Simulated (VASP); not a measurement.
A run of VASP 6.6.1:

Contents of INCAR:

```
SYSTEM = Al3Cu
PREC     = Accurate       ! precision mode
ENCUT    = 520            ! plane-wave cutoff, eV
EDIFF    = 1E-6           ! SCF threshold, eV
ISMEAR   = 0              ! smearing method
SIGMA    = 0.1            ! smearing width, eV
LREAL    = .FALSE.        ! projectors in reciprocal space
LASPH    = .TRUE.         ! aspherical terms in the spheres
NELM     = 80             ! most SCF steps
ALGO     = Fast           ! electronic algorithm
ISIF     = 2              ! what is computed and relaxed
LWAVE    = .FALSE.        ! write WAVECAR
LCHARG   = .FALSE.        ! write CHGCAR
GGA      = PS             ! functional
NBANDS   = 18             ! bands
```

KPOINTS

```
Automatic mesh
0
G
  2 2 1
  0 0 0
```

POSCAR

```
Al3Cu
1.0
    2.7556511709      0.0068593713      0.0121407218
    0.0068593713      2.8282971855      0.0047033599
    0.0328311123      0.0127188925      7.5882174053
Al Cu
3 1
Direct
   -0.0228853893     -0.0222252180      0.4968470408
    0.4830251217      0.4898903899      0.2382610015
    0.4760903076      0.5384974517      0.7670720734
    0.0095014776      0.0128975920      0.0065834851
```

Potentials or basis: VASP PAW PBE potentials, release 64 (Al, Cu).

Run with:

```console
$ cat potpaw_PBE.64/Al/POTCAR potpaw_PBE.64/Cu/POTCAR > POTCAR
$ mpirun -np 1 vasp_std > vasp.out
```

Hardware: 1 thread of Intel(R) Xeon(R) 6975P-C (Granite Rapids) (shared host).

Problem. How long does it take, and how much memory?

Solution. Run time: 4.9 s on 1 thread of Intel(R) Xeon(R) 6975P-C (Granite Rapids), with other jobs on the host, peak memory 0.15 GiB. Counts: scf iterations 19, k points 4.
